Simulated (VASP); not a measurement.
# Si62As (a cell with a defect): single point with PBE

System: Si62As (a cell with a defect).

```
Si As
1.0
    10.86000    0.00000    0.00000
     0.00000   10.86000    0.00000
     0.00000    0.00000   10.86000
Si As
62 1
Direct
  0.50357 0.99575 0.00056
  0.62491 0.12412 0.12509
  0.74970 0.24924 0.00030
  0.87270 0.37611 0.12489
  0.74944 0.99575 0.24643
  0.87457 0.12372 0.37313
  0.99942 0.99942 0.99919
  0.12519 0.12519 0.12453
  0.25002 0.25002 0.00021
  0.37453 0.37453 0.12667
  0.49992 0.49992 0.00361
  0.87259 0.87259 0.11702
  0.24992 0.99880 0.24927
  0.37450 0.12381 0.37550
  0.49924 0.24841 0.25076
  0.62333 0.37453 0.37547
  0.74639 0.49992 0.25008
  0.87270 0.62511 0.37389
  0.50073 0.99880 0.50008
  0.62547 0.12519 0.62481
  0.74979 0.25002 0.49998
  0.87457 0.37687 0.62628
  0.75081 0.99942 0.75058
  0.87535 0.12573 0.87465
  0.99575 0.50357 0.00056
  0.12412 0.62491 0.12509
  0.24924 0.74970 0.00030
  0.37611 0.87270 0.12489
  0.99880 0.24992 0.24927
  0.12381 0.37450 0.37550
  0.24841 0.49924 0.25076
  0.37453 0.62333 0.37547
  0.49992 0.74639 0.25008
  0.62511 0.87270 0.37389
  0.99994 0.99994 0.49906
  0.12524 0.12524 0.62476
  0.24974 0.24974 0.50026
  0.37450 0.37450 0.62619
  0.49924 0.49924 0.50159
  0.62491 0.62491 0.62588
  0.74970 0.74970 0.50076
  0.87535 0.87535 0.62427
  0.25094 0.99994 0.75006
  0.37687 0.12372 0.87543
  0.50073 0.24992 0.75120
  0.62511 0.37611 0.87730
  0.74944 0.50357 0.75425
  0.87259 0.63298 0.87741
  0.99575 0.74944 0.24643
  0.12372 0.87457 0.37313
  0.99880 0.50073 0.50008
  0.12519 0.62547 0.62481
  0.25002 0.74979 0.49998
  0.37687 0.87457 0.62628
  0.99994 0.25094 0.75006
  0.12372 0.37687 0.87543
  0.24992 0.50073 0.75120
  0.37611 0.62511 0.87730
  0.50357 0.74944 0.75425
  0.63298 0.87259 0.87741
  0.99942 0.75081 0.75058
  0.12573 0.87535 0.87465
  0.63880 0.63880 0.11120
```

```json
{
 "Program": "VASP 6.6.1",
 "Task": "single point",
 "Functional": "PBE",
 "Potentials or basis": "VASP PAW PBE potentials, release 64 (Si, As)",
 "Cutoff": "400 eV",
 "k mesh": "1 × 1 × 1",
 "Occupations": "gaussian, width 0.02 eV",
 "Spin": "collinear spin",
 "Dipole correction": "no",
 "Further INCAR settings": "LREAL = Auto; ALGO = Normal; EDIFF = 1e-06; NBANDS = 168"
}
```

```
Pressure                                              : 2.1 GPa
Largest force                                         : 0.092 eV/Å
Net moment                                            : 1.00 μB per cell
Site moments                                          : Si +0.01, +0.00, -0.00, +0.05, +0.11 (each value once); As +0.01 μB
Valence electrons inside the program's atomic spheres : Si 1.69, 1.70, 1.68, 1.67, 1.64, 1.65 (each value once); As 2.78
```

Forces on the atoms (eV/Å):
```
Si  -0.071  0.049 -0.032
Si   0.020 -0.006  0.009
Si   0.003 -0.001  0.003
Si   0.002 -0.007  0.010
Si  -0.048  0.004 -0.041
Si   0.052 -0.016  0.003
Si  -0.019  0.020 -0.011
Si   0.020 -0.011  0.024
Si  -0.011  0.012 -0.035
Si   0.007 -0.016  0.014
Si  -0.042  0.000  0.006
Si   0.050 -0.065 -0.006
Si  -0.002  0.014 -0.007
Si   0.014 -0.012  0.010
Si  -0.014 -0.003 -0.001
Si   0.033 -0.012  0.012
Si  -0.005  0.011 -0.011
Si   0.002 -0.010  0.007
Si  -0.017  0.018  0.001
Si   0.056 -0.001  0.001
Si  -0.076  0.008 -0.008
Si   0.052 -0.003  0.016
Si  -0.024  0.032 -0.032
Si  -0.005 -0.009 -0.009
Si  -0.011 -0.008 -0.008
Si   0.014 -0.019  0.019
Si   0.009 -0.004  0.004
Si   0.010  0.003  0.004
Si  -0.019 -0.003 -0.008
Si   0.019 -0.006  0.006
Si   0.001  0.012 -0.012
Si   0.007 -0.014  0.016
Si  -0.042 -0.006  0.000
Si   0.013  0.003  0.012
Si  -0.020  0.001  0.001
Si   0.020 -0.009  0.009
Si  -0.012  0.004 -0.004
Si   0.014 -0.010  0.012
Si  -0.014  0.001  0.003
Si   0.020 -0.009  0.006
Si   0.003 -0.003  0.001
Si  -0.005  0.009  0.009
Si  -0.002  0.017 -0.017
Si   0.014 -0.023  0.040
Si  -0.017 -0.001 -0.018
Si   0.013 -0.012 -0.003
Si  -0.048  0.041 -0.004
Si   0.050  0.006  0.065
Si  -0.011  0.008  0.008
Si   0.020  0.002  0.002
Si  -0.019  0.008  0.003
Si   0.020 -0.024  0.011
Si  -0.011  0.035 -0.012
Si   0.014 -0.040  0.023
Si  -0.020 -0.001 -0.001
Si   0.020 -0.002 -0.002
Si  -0.002  0.007 -0.014
Si   0.010 -0.004 -0.003
Si  -0.071  0.032 -0.049
Si   0.033 -0.003  0.003
Si  -0.019  0.011 -0.020
Si   0.014  0.014 -0.014
As   0.027 -0.010  0.010
```

Stress tensor (GPa, compression positive):
```
 2.14  0.45 -0.45
 0.45  2.04 -0.57
-0.45 -0.57  2.04
```

Levels at points of the mesh, in eV from the Fermi level:
Spin up:
```csv
k point,band 125,band 126,band 127,band 128,band 129,band 130
"(0.00, 0.00, 0.00)",-0.85,-0.42,-0.01,0.01,0.18,0.18
```
Spin down:
| k point | band 124 | band 125 | band 126 | band 127 | band 128 | band 129 |
| --- | --- | --- | --- | --- | --- | --- |
| (0.00, 0.00, 0.00) | -0.82 | -0.80 | -0.38 | 0.11 | 0.16 | 0.19 |

Run time: 29 min on 1 thread of Intel Xeon 8259CL (shared host), peak memory 1.1 GiB.

Caveat: the k points lie up to 0.58 Å⁻¹ apart.
